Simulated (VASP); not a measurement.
Here is a VASP 6.6.1 calculation.

The input INCAR:

```
SYSTEM = Sr2In
PREC     = Accurate       ! precision mode
ENCUT    = 500            ! plane-wave cutoff, eV
EDIFF    = 1E-6           ! SCF threshold, eV
ISMEAR   = 0              ! smearing method
SIGMA    = 0.1            ! smearing width, eV
LREAL    = .FALSE.        ! projectors in reciprocal space
LASPH    = .TRUE.         ! aspherical terms in the spheres
NELM     = 120            ! most SCF steps
ALGO     = Normal         ! electronic algorithm
ISIF     = 2              ! what is computed and relaxed
LWAVE    = .FALSE.        ! write WAVECAR
LCHARG   = .FALSE.        ! write CHGCAR
GGA      = PE             ! functional
NBANDS   = 24             ! bands
GGA_COMPAT= .FALSE.
```

The input KPOINTS:

```
regular mesh
0
G
  6 6 4
  0 0 0
```

Contents of POSCAR:

```
Sr2In
1.0
    4.4754054230      0.0000000000      0.0000000000
   -2.2377027115      3.8758147886      0.0000000000
    0.0000000000      0.0000000000      4.8322483803
Sr In
2 1
Direct
    0.3333333333      0.6666666667      0.5000000000
    0.6666666667      0.3333333333      0.5000000000
    0.0000000000      0.0000000000      0.0000000000
```

Potentials or basis: VASP PAW PBE potentials, release 64 (Sr_sv, In_d).

Launch:

```sh
$ cat potpaw_PBE.64/Sr_sv/POTCAR potpaw_PBE.64/In_d/POTCAR > POTCAR
$ mpirun -np 1 vasp_std > vasp.out
```

What does it give for the band gap on the k mesh?

Zero (an odd number of electrons rules out a gap without spin polarisation).

Estimate the pressure.

11.6 GPa.

Stress tensor (GPa, compression positive):
```
21.01  0.00  0.00
 0.00 21.01  0.00
 0.00  0.00 -7.21
```

Caveat: the stress differs along the axes, from -7 to 21 GPa; spin-orbit coupling is left out, which moves the levels of the heavy elements.

The PBE single point behind this (3 atoms in its input) took 79 s of wall time on one MPI rank of Intel Xeon 8481C. The host was shared with other jobs.
